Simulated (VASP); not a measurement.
# CaSe (P6_3/mmc) in VASP: settings compared

The runs below take CaSe through single point, with PBE, LDA, PBEsol.

Program: VASP 6.6.1. These are calculated values, not measurements. Logs are shortened: lines on timing, memory, paths and dates and some standing lists are left out, and cuts for length are marked.

## Step 1: The cell of the first run

The structure is hexagonal, space group P6_3/mmc (No. 194). Conventional cell: a = 4.132 Å, b = 4.132 Å, c = 7.163 Å, α = 90.00°, β = 90.00°, γ = 120.00°. Ca (site symmetry -3m) has 6 Se at 2.98 Å and 2 Ca at 3.58 Å within 3.9 Å. Se (site symmetry -6m2) has 6 Ca at 2.98 Å within 3.9 Å.

## Step 2: Single point, PBE

INCAR reads:

```
  ALGO = Normal
  EDIFF = 1E-6
  ENCUT = 520
  GGA = PE
  ISIF = 2
  ISMEAR = 0
  LASPH = True
  LCHARG = False
  LREAL = False
  LWAVE = False
  NBANDS = 24
  NELM = 60
  PREC = Accurate
  SIGMA = 0.01
```

KPOINTS reads:

```
k-points
0
Gamma
  6 6 2
```

POSCAR reads:

```
CaSe
1.0
    4.1316821786      0.0000000000      0.0000000000
   -2.0658410893      3.5781417271      0.0000000000
    0.0000000000      0.0000000000      7.1625032202
Ca Se
2 2
Direct
    0.0000000000      0.0000000000      0.0000000000
    0.0000000000      0.0000000000      0.5000000000
    0.3333333333      0.6666666667      0.2500000000
    0.6666666667      0.3333333333      0.7500000000
```

Potentials or basis: VASP PAW PBE potentials, release 64 (Ca_sv, Se).

Run with:

```
$ cat potpaw_PBE.64/Ca_sv/POTCAR potpaw_PBE.64/Se/POTCAR > POTCAR
$ mpirun -np 1 vasp_std > vasp.out
```

OUTCAR:

```text
EDIFF = 1E-6
   ENCUT = 520
   GGA = PE
   ISIF = 2
   ISMEAR = 0
   LASPH = True
   LREAL = False
   NELM = 60
   PREC = Accurate

 ion  position               nearest neighbor table
   1  0.000  0.000  0.000-   3 2.98   4 2.98   4 2.98   3 2.98   4 2.98   3 2.98
   2  0.000  0.000  0.500-   3 2.98   4 2.98   4 2.98   3 2.98   4 2.98   3 2.98
   3  0.333  0.667  0.250-   1 2.98   2 2.98   1 2.98   2 2.98   1 2.98   2 2.98
   4  0.667  0.333  0.750-   1 2.98   2 2.98   1 2.98   2 2.98   1 2.98   2 2.98

  LATTYP: Found a hexagonal cell.
 ALAT       =     4.1316821786
 C/A-ratio  =     1.7335561911

  Lattice vectors:

 A1 = (   4.1316821786,   0.0000000000,   0.0000000000)
 A2 = (  -2.0658410893,   3.5781417271,   0.0000000000)
 A3 = (   0.0000000000,   0.0000000000,   7.1625032202)

Analysis of symmetry for initial positions (statically):
=====================================================================
 Subroutine PRICEL returns:
 Original cell was already a primitive cell.

 Routine SETGRP: Setting up the symmetry group for a
 hexagonal supercell.

 Subroutine GETGRP returns: Found 24 space group operations
 (whereof 12 operations were pure point group operations)
 out of a pool of 24 trial point group operations.

The static configuration has the point symmetry D_3d.
 The point group associated with its full space group is D_6h.

Analysis of symmetry for dynamics (positions and initial velocities):
=====================================================================
 Subroutine PRICEL returns:
 Original cell was already a primitive cell.

 Routine SETGRP: Setting up the symmetry group for a
 hexagonal supercell.

 Subroutine GETGRP returns: Found 24 space group operations
 (whereof 12 operations were pure point group operations)
 out of a pool of 24 trial point group operations.

The dynamic configuration has the point symmetry D_3d.
 The point group associated with its full space group is D_6h.

 Subroutine INISYM returns: Found 24 space group operations
 (whereof 12 operations are pure point group operations),
 and found     1 'primitive' translations

----------------------------------------------------------------------------------------

                                     Primitive cell

  volume of cell :     105.8886

  direct lattice vectors                    reciprocal lattice vectors
     4.131682179  0.000000000  0.000000000     0.242032169  0.139737338  0.000000000
    -2.065841089  3.578141727  0.000000000     0.000000000  0.279474676  0.000000000
     0.000000000  0.000000000  7.162503220     0.000000000  0.000000000  0.139615993

  length of vectors
     4.131682179  4.131682179  7.162503220     0.279474676  0.279474676  0.139615993

  position of ions in fractional coordinates (direct lattice)
     0.000000000  0.000000000  0.000000000
     0.000000000  0.000000000  0.500000000
     0.333333333  0.666666667  0.250000000
     0.666666667  0.333333333  0.750000000

  ion indices of the primitive-cell ions
   primitive index   ion index
                 1           1
                 2           2
                 3           3
                 4           4

----------------------------------------------------------------------------------------

 KPOINTS: k-points

Automatic generation of k-mesh.
 Grid dimensions read from file:
 generate k-points for:    6    6    2

 Generating k-lattice:

  Cartesian coordinates                     Fractional coordinates (reciprocal lattice)
     0.040338695  0.023289556  0.000000000     0.166666667  0.000000000  0.000000000
     0.000000000  0.046579113  0.000000000     0.000000000  0.166666667  0.000000000
     0.000000000  0.000000000  0.069807997     0.000000000  0.000000000  0.500000000

  Length of vectors
     0.046579113  0.046579113  0.069807997

  Shift w.r.t. Gamma in fractional coordinates (k-lattice)
     0.000000000  0.000000000  0.000000000

 Subroutine IBZKPT returns following result:
 ===========================================

 Found     14 irreducible k-points:

 Following reciprocal coordinates:
            Coordinates               Weight
  0.000000  0.000000  0.000000      1.000000
  0.166667  0.000000  0.000000      6.000000
  0.333333  0.000000  0.000000      6.000000
  0.500000  0.000000  0.000000      3.000000
  0.166667  0.166667  0.000000      6.000000
  0.333333  0.166667  0.000000     12.000000
  0.333333  0.333333  0.000000      2.000000
  0.000000  0.000000  0.500000      1.000000
  0.166667  0.000000  0.500000      6.000000
  0.333333  0.000000  0.500000      6.000000
  0.500000  0.000000  0.500000      3.000000
  0.166667  0.166667  0.500000      6.000000
  0.333333  0.166667  0.500000     12.000000
  0.333333  0.333333  0.500000      2.000000
   k-points           NKPTS =     14   k-points in BZ     NKDIM =     14   number of bands    NBANDS=     24
   number of dos      NEDOS =    301   number of ions     NIONS =      4
   total plane-waves  NPLWV =  55296
   dimension x,y,z NGX =    32 NGY =   32 NGZ =   54
   dimension x,y,z NGXF=    64 NGYF=   64 NGZF=  108
   ions per type =               2   2
   NGX,Y,Z   is equivalent  to a cutoff of  12.88, 12.88, 12.53 a.u.
   NGXF,Y,Z  is equivalent  to a cutoff of  25.75, 25.75, 25.07 a.u.
 SYSTEM =  unknown system
   PREC   = accura    normal or accurate (medium, high low for compatibility)
   ISTART =      0    job   : 0-new  1-cont  2-samecut
   ICHARG =      2    charge: 1-file 2-atom 10-const
   ISPIN  =      1    spin polarized calculation?
   LNONCOLLINEAR =      F non collinear calculations
   LSORBIT =      F    spin-orbit coupling
   LASPH  =      T    aspherical Exc in radial PAW
   ENCUT  =  520.0 eV  38.22 Ry    6.18 a.u.   7.68  7.68 13.32*2*pi/ulx,y,z
   NELM   =     60;   NELMIN=  2; NELMDL= -5     # of ELM steps
   EDIFF  = 0.1E-05   stopping-criterion for ELM
   LREAL  =      F    real-space projection
   EDIFFG = 0.1E-04   stopping-criterion for IOM
   NSW    =      0    number of steps for IOM
   IBRION =     -1    ionic relax: 0-MD 1-quasi-New 2-CG
   NFREE  =      0    steps in history (QN), initial steepest desc. (CG)
   ISIF   =      2    stress and relaxation
   ISYM   =      2    0-nonsym 1-usesym 2-fastsym
   POTIM  = 0.5000    time-step for ionic-motion
   TEBEG  =    0.0;   TEEND  =   0.0 temperature during run
   PSTRESS=    0.0 pullay stress
   NELECT =      32.0000    total number of electrons
   NUPDOWN=      -1.0000    fix difference up-down
   EMIN   =  10.00;   EMAX   =-10.00  energy-range for DOS
   EFERMI =   0.00;   METHOD = LEGACY
   ISMEAR =     0;   SIGMA  =   0.01  broadening in eV -4-tet -1-fermi 0-gaus
   EFERMI_NEDOS =   21; number of points for ismear=-14 and -15
   IALGO  =     38    algorithm
   IMIX   =      4    mixing-type and parameters
     AMIX     =   0.40;   BMIX     =  1.00
     AMIX_MAG =   1.60;   BMIX_MAG =  1.00
  volume/ion in A,a.u.               =      26.47       178.64
  Fermi-wavevector in a.u.,A,eV,Ry     =   1.098605  2.076063 16.421332  1.206934
  Thomas-Fermi vector in A             =   2.234986
   LORBIT       =      0    0 simple, 1 ext, 2 COOP (PROOUT), +10 PAW based schemes
   GGA     = PE    functional components
   LHFCALC =     F    Hartree Fock is set to
   AEXX    =    0.0000 exact exchange contribution
   IVDW    =     0    specifies the selected vdW correction
   LEPSILON=     F    determine dielectric tensor
   LRPA    =     F    only Hartree local field effects (RPA)
 non-spin polarized calculation
 Gauss-broadening in eV      SIGMA  =   0.01
  energy-cutoff  :      520.00
  volume of cell :      105.89
 maximum number of plane-waves:      2901
 NGX is ok and might be reduce to    32

 number of electron      31.9999996 magnetization

 Free energy of the ion-electron system (eV)
  ---------------------------------------------------
  ext. energy  EPLUGINS =         0.00000000
  ---------------------------------------------------
  free energy    TOTEN  =       -18.68736423 eV

  energy without entropy =      -18.68736423  energy(sigma->0) =      -18.68736423

 E-fermi :   2.4660     XC(G=0):  -9.0398

 val. band max:        2.4113313049   @ k =   0.0000   0.0000   0.0000
 cond. band min:       4.6052553957   @ k =   0.5000   0.0000   0.0000
 fundamental gap:      2.1939240908
 Fermi energy:         2.4659935411

 k-point     1 :       0.0000    0.0000    0.0000
  band No.  band energies     occupation
      1     -37.5690      2.00000
      2     -37.5532      2.00000
      3     -18.7291      2.00000
      4     -18.5656      2.00000
      5     -18.5656      2.00000
      6     -18.5430      2.00000
[... 16 lines left out ...]
     23       7.0514      0.00000
     24       8.0159      0.00000

 k-point     2 :       0.1667    0.0000    0.0000
  band No.  band energies     occupation
      1     -37.5677      2.00000
      2     -37.5520      2.00000
      3     -18.7201      2.00000
      4     -18.5898      2.00000
      5     -18.5704      2.00000
      6     -18.5611      2.00000
[... 16 lines left out ...]
     23       7.9683      0.00000
     24       8.0081      0.00000

 k-point     3 :       0.3333    0.0000    0.0000
  band No.  band energies     occupation
      1     -37.5650      2.00000
      2     -37.5496      2.00000
      3     -18.7027      2.00000
      4     -18.6372      2.00000
      5     -18.5969      2.00000
      6     -18.5801      2.00000
[... 16 lines left out ...]
     23       7.9208      0.00000
     24       8.2680      0.00000
[... 244 lines left out ...]
 k-point    13 :       0.3333    0.1667    0.5000
  band No.  band energies     occupation
      1     -37.5561      2.00000
      2     -37.5561      2.00000
      3     -18.6277      2.00000
      4     -18.6277      2.00000
      5     -18.5961      2.00000
      6     -18.5961      2.00000
[... 16 lines left out ...]
     23       8.0720      0.00000
     24       8.0720      0.00000

 k-point    14 :       0.3333    0.3333    0.5000
  band No.  band energies     occupation
      1     -37.5554      2.00000
      2     -37.5554      2.00000
      3     -18.6155      2.00000
      4     -18.6155      2.00000
      5     -18.6073      2.00000
      6     -18.6073      2.00000
[... 16 lines left out ...]
     23       7.8524      0.00000
     24       7.8524      0.00000

------------------------ aborting loop because EDIFF is reached ----------------------------------------

  FORCE on cell =-STRESS in cart. coord.  units (eV):
  Direction    XX          YY          ZZ          XY          YZ          ZX
  --------------------------------------------------------------------------------------
  -------------------------------------------------------------------------------------
  Total        0.4907845      0.4907845      0.6116362      0.0000000      0.0000000      0.0000000
  in kB        7.4259520      7.4259520      9.2545328      0.0000000      0.0000000      0.0000000
  external PRESSURE =       8.0354789 kB  Pullay stress =       0.0000000 kB

 VOLUME and BASIS-vectors are now :
 -----------------------------------------------------------------------------
  energy-cutoff  :      520.00
  volume of cell :      105.89
      direct lattice vectors                 reciprocal lattice vectors
     4.131682179  0.000000000  0.000000000     0.242032169  0.139737338  0.000000000
    -2.065841089  3.578141727  0.000000000     0.000000000  0.279474676  0.000000000
     0.000000000  0.000000000  7.162503220     0.000000000  0.000000000  0.139615993

 POSITION                                       TOTAL-FORCE (eV/Angst)
 -----------------------------------------------------------------------------------
      0.00000      0.00000      0.00000        -0.000000     -0.000000     -0.000000
      0.00000      0.00000      3.58125        -0.000000     -0.000000     -0.000000
     -0.00000      2.38543      1.79063         0.000000      0.000000      0.000000
      2.06584      1.19271      5.37188        -0.000000     -0.000000      0.000000
 -----------------------------------------------------------------------------------
    total drift:                                0.000000     -0.000000      0.000000

  FREE ENERGIE OF THE ION-ELECTRON SYSTEM (eV)
  ---------------------------------------------------
  free  energy   TOTEN  =       -18.6873642290 eV

  energy  without entropy=      -18.6873642290  energy(sigma->0) =      -18.68736423
```

Run time: 75 s. Hardware: 1 thread of Intel Xeon 8259CL, shared host; peak memory 0.2 GiB.

What came out:

* Free energy: -18.6874 eV
* Pressure: 0.8 GPa
* Band gap on the k mesh: 2.19 eV (least direct gap 2.43 eV)

Stress tensor (GPa, compression positive):
```
0.74 0.00 0.00
0.00 0.74 0.00
0.00 0.00 0.93
```

Levels at points of the mesh, in eV from the valence-band top:
| k point | band 14 | band 15 | band 16 | band 17 | band 18 | band 19 |
| --- | --- | --- | --- | --- | --- | --- |
| (0.00, 0.00, 0.00) | -0.35 | 0.00 | 0.00 | 2.43 | 3.15 | 3.78 |
| (0.50, 0.00, 0.00) | -1.69 | -1.22 | -0.87 | 2.19 | 3.69 | 5.06 |
| (0.00, 0.00, 0.50) | -0.62 | -0.62 | -0.62 | 3.57 | 3.57 | 4.29 |
| (0.50, 0.00, 0.50) | -1.40 | -1.05 | -1.05 | 3.01 | 3.01 | 4.62 |

Caveat: the k points lie up to 0.44 Å⁻¹ apart. A k mesh can miss the band edges.

(Part 1 of 3 ends here.)
